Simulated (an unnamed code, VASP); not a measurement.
**Au: VASP beside the unnamed code**

```xyz
2
Lattice="2.8608 0.0000 0.0000 -1.4304 2.4775 0.0000 0.0000 0.0000 4.8140" Properties=species:S:1:pos:R:3 pbc="T T T"
Au    0.0000    1.6517    3.6105
Au    1.4304    0.8258    1.2035
```

Change from the starting cell: volume scaled by 0.96, ions relaxed.

Alike in both runs: functional PBE; k mesh 18 × 18 × 10; occupations fermi-dirac, width 0.05 eV; no spin polarisation.

The unnamed code relaxed the structure, and its values are those at the end. VASP's run is a single point on that final structure, the one shown.

```csv
,VASP,unnamed code
version,VASP 6.6.1,unnamed code
potentials or method,"VASP PAW PBE potentials, release 64 (Au)","plane-wave PAW, scalar-relativistic"
plane-wave cutoff (eV),520,420
valence electrons in the cell,22,38
```

|  | VASP | unnamed code | unnamed code less VASP |
| --- | --- | --- | --- |
| pressure (GPa) | 8.4 | 8.7 | +0.28 |

VASP's potentials hold 22 valence electrons a cell and the unnamed code's 38, so a difference there can come from the potentials and not from the codes. The unnamed code's warnings: stress scf threshold loose.

Neither program's run includes spin-orbit coupling.

Time and hardware:

|  | VASP | unnamed code |
| --- | --- | --- |
| wall time | not given | 12 s |
| run on | 1 core | 1 thread |
| processor | Intel Xeon 6975P-C (Granite Rapids) | Arm Neoverse V1 |
| launch command | `mpirun -np 1 vasp_std > vasp.out` | `dft run input.yaml --threads 1 --pin off --max-ram 3072MiB --backend cpu --events-out ev --progress --plain --runs-dir out` |

Each time is that of a single run on a shared host, so it is rough. The unnamed code's time covers its whole relaxation. The unnamed code was a development build. These times show the scale of the cost.
